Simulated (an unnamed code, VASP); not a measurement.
## ZnSe in VASP and in the unnamed code

```
Zn Se
1.0
     3.98248    0.00000    0.00000
     0.00000    3.98248    0.00000
     0.00000    0.00000    5.25614
Zn Se
2 2
Direct
  0.00000 0.00000 0.00000
  0.50000 0.50000 0.00000
  0.00000 0.50000 0.27970
  0.50000 0.00000 0.72030
```

Alike in both runs: task single point; functional LDA; k mesh 8 × 8 × 6; occupations gaussian, width 0.05 eV; no spin polarisation.

|  | VASP | unnamed code |
| --- | --- | --- |
| version | VASP 6.6.1 | unnamed code |
| potentials or method | VASP PAW LDA potentials, release 64 (Zn, Se) | scalar-relativistic, plane waves, PAW |
| plane-wave cutoff (eV) | 520 | 520 |
| valence electrons in the cell | 36 | 56 |

VASP gave:

```
gap on the k mesh at the Fermi level (eV) : 1.58
least direct gap on the mesh (eV)         : 1.58
pressure (GPa)                            : 0.4
rms of the force components (eV/Å)        : 0.028
```

Task: Which values does the unnamed code return?

Result: gap on the k mesh at the Fermi level (eV): 1.56; least direct gap on the mesh (eV): 1.56; pressure (GPa): 0.0; rms of the force components (eV/Å): 0.001.

The unnamed code warns that its potentials were made for another functional, while VASP's fit it. LDA's correlation is that of Perdew and Zunger in VASP and of Perdew and Wang (1992) in the unnamed code. Atom by atom the forces differ by 0.027 eV/Å (rms over components). VASP's potentials hold 36 valence electrons a cell and the unnamed code's 56, so a difference there can come from the potentials and not from the codes.

Run times:

- unnamed code: 37 s of wall time on 1 thread of an Arm Neoverse N1, started by `dft run input.yaml --threads 1 --pin off --max-ram 2048MiB --backend cpu --events-out ev --progress --plain --runs-dir out`.

Each time is that of a single run on a shared host, so it is rough. A time includes anything else that the run computed. The unnamed code was a development build.
